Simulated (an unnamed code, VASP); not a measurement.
**One calculation of GaSb, two programs**

```
Ga Sb
1.0
     0.00000    3.05734    3.05734
     3.05734    0.00000    3.05734
     3.05734    3.05734    0.00000
Ga Sb
1 1
Direct
  0.00000 0.00000 0.00000
  0.75000 0.75000 0.75000
```

Alike in both runs: task single point; functional PBEsol; k mesh 6 × 6 × 6; occupations gaussian, width 0.05 eV; no spin polarisation.

|  | VASP | unnamed code |
| --- | --- | --- |
| version | VASP 6.6.1 | unnamed code |
| potentials or method | VASP PAW PBE potentials, release 64 (Ga_d, Sb) | scalar-relativistic, plane waves, PAW |
| plane-wave cutoff (eV) | 500 | 420 |
| valence electrons in the cell | 18 | 28 |

|  | VASP | unnamed code | unnamed code less VASP |
| --- | --- | --- | --- |
| gap on the k mesh at the Fermi level (eV) | none | none | - |
| pressure (GPa) | 0.1 | 0.0 | -0.08 |

VASP's potentials were made for PBE, not for PBEsol. A gap of «none» marks a metal or a gap that the smearing closes. With one functional, cell and mesh, what is left measures potentials, basis and numerics. VASP's potentials hold 18 valence electrons a cell and the unnamed code's 28, so a difference there can come from the potentials and not from the codes.

Neither program's run includes spin-orbit coupling.

How long it took:

- unnamed code: 0.67 s of wall time on 4 threads of an Arm Neoverse V1, started by `dft run input.yaml --threads 4 --pin off --max-ram 8192MiB --backend cpu --events-out ev --progress --plain --runs-dir out`.

Each time is that of a single run on a shared host, so it is rough. A time includes anything else that the run computed. The unnamed code was a development build.
